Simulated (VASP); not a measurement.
# Cr (Pm-3m) in VASP: notebook, part 2 of 2

VASP 6.6.1. Earlier steps stand in the parts before.

## 4. Single point, r2SCAN

This run uses another cell than the first one, of 12.47 Å³/atom.

Contents of POSCAR:

```
Cr
1.0
    2.3191480437      0.0000000000      0.0000000000
    0.0000000000      2.3191480437      0.0000000000
    0.0000000000      0.0000000000      2.3191480437
Cr
1
Direct
    0.0000000000      0.0000000000      0.0000000000
```

Contents of INCAR.step1:

```
PREC = Accurate
ENCUT = 520
ISMEAR = 0
SIGMA = 0.1
LREAL = F
LASPH = T
NELM = 80
NBANDS = 12
GGA = PE
ALGO = Normal
EDIFF = 1E-4
LWAVE = T
LCHARG = F
```

Contents of INCAR.step2:

```
PREC = Accurate
ENCUT = 520
EDIFF = 1E-6
ISMEAR = 0
SIGMA = 0.1
LREAL = F
LASPH = T
NELM = 80
ALGO = Normal
ISIF = 2
LWAVE = F
LCHARG = F
METAGGA = R2SCAN
LMIXTAU = T
NBANDS = 12
ISTART = 1
```

Contents of KPOINTS:

```
regular mesh
0
Gamma
  24 24 24
```

Launch:

```bash
$ cat potpaw_PBE.64/Cr_pv/POTCAR > POTCAR
$ cp INCAR.step1 INCAR
$ mpirun -np 1 vasp_std > vasp.out
$ cp INCAR.step2 INCAR
$ mpirun -np 1 vasp_std > vasp.out
```

Run time: 5 min. Hardware: 1 thread of Intel Xeon 8259CL, shared host; peak memory 0.18 GiB.

The run converged. Its results:

```yaml
Free_energy: -13.7323 eV
Pressure: 1.0 GPa
Band_gap_on_the_k_mesh: zero (bands 6 and 7 overlap by 2.14 eV)
```

Levels at points of the mesh, in eV from the Fermi level:
| k point | band 2 | band 3 | band 4 | band 5 | band 6 | band 7 | band 8 | band 9 | band 10 | band 11 |
| --- | --- | --- | --- | --- | --- | --- | --- | --- | --- | --- |
| (0.00, 0.00, 0.00) | -44.14 | -44.14 | -8.01 | -3.62 | -3.62 | 2.78 | 2.78 | 2.78 | 3.70 | 20.95 |
| (0.50, 0.00, 0.00) | -44.03 | -44.03 | -3.43 | -2.79 | -0.99 | 0.69 | 0.69 | 2.96 | 3.66 | 7.76 |
| (0.50, 0.50, 0.00) | -45.12 | -43.94 | -4.89 | -1.97 | 1.14 | 1.14 | 3.66 | 3.80 | 6.50 | 6.50 |
| (0.50, 0.50, 0.50) | -44.97 | -44.97 | -3.07 | -3.07 | -3.07 | 3.66 | 3.92 | 3.92 | 11.48 | 15.01 |

Caveat: the PAW data sets were made with another functional, which shifts forces and pressure a little; the run has no spin polarisation. Spin polarisation is off, so any magnetic state and its effect on volume and gap are missing.

## 5. Relaxation of cell and atoms, r2SCAN, collinear spin

This run uses another cell than the first one, of 13.70 Å³/atom.

Contents of POSCAR:

```
Cr
1.0
    2.3928153992      0.0000000000      0.0000000000
    0.0000000000      2.3928153992      0.0000000000
    0.0000000000      0.0000000000      2.3928153992
Cr
1
Direct
    0.0000000000      0.0000000000      0.0000000000
```

Contents of INCAR.step1:

```
SYSTEM = Cr
PREC = Accurate
ENCUT = 600
ISMEAR = 0
SIGMA = 0.1
LREAL = .FALSE.
LASPH = .TRUE.
NELM = 150
ISPIN = 2
MAGMOM = -0.11
LMAXMIX = 4
GGA = PE
ALGO = Normal
EDIFF = 1E-4
LWAVE = .TRUE.
LCHARG = .FALSE.
```

Contents of INCAR.step2:

```
SYSTEM = Cr
PREC = Accurate
ENCUT = 600
EDIFF = 1E-7
ISMEAR = 0
SIGMA = 0.1
LREAL = .FALSE.
LASPH = .TRUE.
NELM = 150
ALGO = Normal
ISIF = 3
LWAVE = .FALSE.
LCHARG = .FALSE.
ISPIN = 2
MAGMOM = -0.11
LORBIT = 11
LMAXMIX = 4
METAGGA = R2SCAN
LMIXTAU = .TRUE.
IBRION = 2
NSW = 90
EDIFFG = -0.04
ISTART = 1
```

Contents of KPOINTS:

```
Automatic mesh
0
G
  8 8 8
  0 0 0
```

Launch:

```bash
$ cat potpaw_PBE.64/Cr_pv/POTCAR > POTCAR
$ cp INCAR.step1 INCAR
$ mpirun -np 1 vasp_std > vasp.out
$ cp INCAR.step2 INCAR
$ mpirun -np 1 vasp_std > vasp.out
```

Run time: 3.9 min. Hardware: 1 thread of Intel Xeon 8259CL, shared host; peak memory 0.15 GiB.

Results (log left out):

- Free energy: -13.7030 eV
- Relaxed volume: 12.67 Å³/atom
- Relaxed cell: a = 2.331 Å, b = 2.331 Å, c = 2.331 Å, α = 90.00°, β = 90.00°, γ = 90.00°
- Space group after relaxing (to 0.1 Å): Pm-3m (No. 221)
- Energy gained by relaxing: 49.1 meV/atom
- Ionic steps: 3
- Pressure after relaxing: -0.3 GPa
- Band gap on the k mesh: zero (filled and empty bands overlap)
- Net moment: 0.00 μB per cell
- Valence electrons inside the program's atomic spheres: Cr 11.33

The path:
```csv
step,energy change (eV),largest force (eV/Å),pressure (GPa),volume (Å³)
1,0.0000,0.0000,-13.91,13.70
2,0.0354,0.0000,25.03,11.47
3,-0.0491,0.0000,-0.35,12.67
```

Final structure:
```
CELL_PARAMETERS angstrom
2.33149 0.00000 0.00000
0.00000 2.33149 0.00000
0.00000 0.00000 2.33149
ATOMIC_POSITIONS crystal
Cr 0.00000 0.00000 0.00000
```

Levels at points of the mesh, in eV from the Fermi level:
Spin up:
```tsv
k point	band 4	band 5	band 6	band 7	band 8	band 9
(0.00, 0.00, 0.00)	-8.01	-3.63	-3.63	2.67	2.67	2.67
(0.50, 0.00, 0.00)	-3.48	-2.82	-1.05	0.63	0.63	2.85
(0.50, 0.50, 0.00)	-4.84	-2.03	1.07	1.07	3.57	3.64
(0.50, 0.50, 0.50)	-3.04	-3.04	-3.04	3.57	3.75	3.75
```
Spin down:
```csv
k point,band 4,band 5,band 6,band 7,band 8,band 9
"(0.00, 0.00, 0.00)",-8.01,-3.63,-3.63,2.67,2.67,2.67
"(0.50, 0.00, 0.00)",-3.48,-2.82,-1.05,0.63,0.63,2.85
"(0.50, 0.50, 0.00)",-4.84,-2.03,1.07,1.07,3.57,3.64
"(0.50, 0.50, 0.50)",-3.04,-3.04,-3.04,3.57,3.75,3.75
```

Caveat: the PAW data sets were made with another functional, which shifts forces and pressure a little.

## 6. Relaxation of cell and atoms, r2SCAN

Contents of POSCAR:

```
Cr
1.0
    2.3277888898      0.0000000000      0.0000000000
    0.0000000000      2.3277888898      0.0000000000
    0.0000000000      0.0000000000      2.3277888898
Cr
1
Direct
    0.0000000000      0.0000000000      0.0000000000
```

INCAR.step1, as its differences from that of step 5:

```diff
@@ -7,6 +7,3 @@
 LASPH = .TRUE.
-NELM = 150
-ISPIN = 2
-MAGMOM = -0.11
-LMAXMIX = 4
+NELM = 80
 GGA = PE
```

Contents of INCAR.step2:

```
SYSTEM = Cr
PREC = Accurate
ENCUT = 600
EDIFF = 1E-7
ISMEAR = 0
SIGMA = 0.1
LREAL = .FALSE.
LASPH = .TRUE.
NELM = 80
ALGO = Normal
ISIF = 3
LWAVE = .FALSE.
LCHARG = .FALSE.
METAGGA = R2SCAN
LMIXTAU = .TRUE.
IBRION = 2
NSW = 100
EDIFFG = -0.01
ISTART = 1
```

Contents of KPOINTS:

```
Automatic mesh
0
G
  24 24 24
  0 0 0
```

Potentials or basis: VASP PAW PBE potentials, release 64 (Cr_pv).

Launch:

```bash
$ cat potpaw_PBE.64/Cr_pv/POTCAR > POTCAR
$ cp INCAR.step1 INCAR
$ mpirun -np 1 vasp_std > vasp.out
$ cp INCAR.step2 INCAR
$ mpirun -np 1 vasp_std > vasp.out
```

Wall time 13 min (1 thread of Intel Xeon 8259CL, shared host); peak memory 0.2 GiB.

Results (log left out):

```yaml
Free_energy: -13.7327 eV
Relaxed_volume: 12.53 Å³/atom
Relaxed_cell: a = 2.322 Å, b = 2.322 Å, c = 2.322 Å, α = 90.00°, β = 90.00°, γ = 90.00°
Space_group_after_relaxing_to_0.1_Å: Pm-3m (No. 221)
Energy_gained_by_relaxing: 0.4 meV/atom
Ionic_steps: 3
Pressure_after_relaxing: 0.0 GPa
Band_gap_on_the_k_mesh: zero (bands 6 and 7 overlap by 2.13 eV)
```

The path:
```tsv
step	energy change (eV)	largest force (eV/Å)	pressure (GPa)	volume (Å³)
1	0.0000	0.0000	-1.40	12.61
2	0.0003	0.0000	1.92	12.41
3	-0.0004	0.0000	0.02	12.53
```

Final structure:
```yaml
crystal:
  lattice:
    - [2.32238, 0.00000, 0.00000]
    - [0.00000, 2.32238, 0.00000]
    - [0.00000, 0.00000, 2.32238]
  atoms:
    - { symbol: Cr, position: [0.00000, 0.00000, 0.00000] }
```

Levels at points of the mesh, in eV from the Fermi level:
```tsv
k point	band 4	band 5	band 6	band 7	band 8	band 9
(0.00, 0.00, 0.00)	-7.99	-3.60	-3.60	2.76	2.76	2.76
(0.50, 0.00, 0.00)	-3.42	-2.78	-0.99	0.69	0.69	2.95
(0.50, 0.50, 0.00)	-4.86	-1.96	1.14	1.14	3.65	3.78
(0.50, 0.50, 0.50)	-3.05	-3.05	-3.05	3.65	3.89	3.89
```

Caveat: the PAW data sets were made with another functional, which shifts forces and pressure a little; the run has no spin polarisation. Spin polarisation is off, so any magnetic state and its effect on volume and gap are missing.

## 7. Overview

```csv
task,spin,cell,k mesh,cutoff (eV),gap on the mesh (eV),pressure (GPa),moment (μB),relaxed volume (Å³/atom)
single point,collinear,"a = 2.328 Å, 1 atom",8 × 8 × 8,520,none,0.7,0.01,-
single point,"collinear, ferromagnetic start","a = 2.393 Å, 1 atom",8 × 8 × 8,520,none,-13.9,0.10,-
single point,off,"a = 2.319 Å, 1 atom",24 × 24 × 24,520,none,1.0,-,-
relaxation of cell and atoms,collinear,"relaxed from a = 2.393 Å, 1 atom",8 × 8 × 8,600,none,-0.3,0.00,12.67
relaxation of cell and atoms,off,"relaxed from a = 2.328 Å, 1 atom",24 × 24 × 24,600,none,0.0,-,12.53
```

Alike in all rows: level r2SCAN; potentials or basis VASP PAW PBE potentials, release 64 (Cr_pv); smearing gaussian 0.1 eV.

Caveats: the PAW data sets were made with another functional, which shifts forces and pressure a little; the cell stands under tension (at least some runs).

Absolute energies hang on the potentials; compare differences alone.
